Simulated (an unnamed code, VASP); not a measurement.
## Te2Mo: VASP beside the unnamed code

```
CELL_PARAMETERS angstrom
6.27563 0.00000 0.00000
0.00000 3.43336 0.00000
-0.08458 0.00000 35.68697
ATOMIC_POSITIONS crystal
Te 0.42925 0.75000 0.54070
Te 0.57075 0.25000 0.45930
Te 0.92085 0.25000 0.55653
Te 0.07915 0.75000 0.44347
Mo 0.18135 0.25000 0.49747
Mo 0.81865 0.75000 0.50253
```

Alike in both runs: task single point; functional PBE; dispersion D3(BJ); k mesh 4 × 8 × 1; occupations fermi-dirac, width 0.05 eV; no spin polarisation.

```csv
,VASP,unnamed code
version,VASP 6.6.1,unnamed code
potentials or method,"VASP PAW PBE potentials, release 64 (Te, Mo_sv)",unnamed-code PAW
plane-wave cutoff (eV),520,420
valence electrons in the cell,52,92
```

The unnamed code gave:

```
gap on the k mesh at the Fermi level (eV) : none
rms of the force components (eV/Å)        : 0.309
```

Question: Estimate VASP's values.

Answer: gap on the k mesh at the Fermi level (eV): none; rms of the force components (eV/Å): 0.315.

Atom by atom the forces differ by 0.006 eV/Å (rms over components). A gap of «none» marks a metal or a gap that the smearing closes. VASP's potentials hold 52 valence electrons a cell and the unnamed code's 92, so a difference there can come from the potentials and not from the codes.

Spin-orbit coupling is off throughout.

Cost of the runs:

- unnamed code: 21 s of wall time on 2 threads of an Arm Neoverse V1, started by `dft run input.yaml --threads 2 --pin off --max-ram 5120MiB --backend cpu --events-out ev --progress --plain --runs-dir out`.

Each time is that of a single run on a shared host, so it is rough. A time includes anything else that the run computed. The unnamed code was a development build. These times show the scale of the cost.
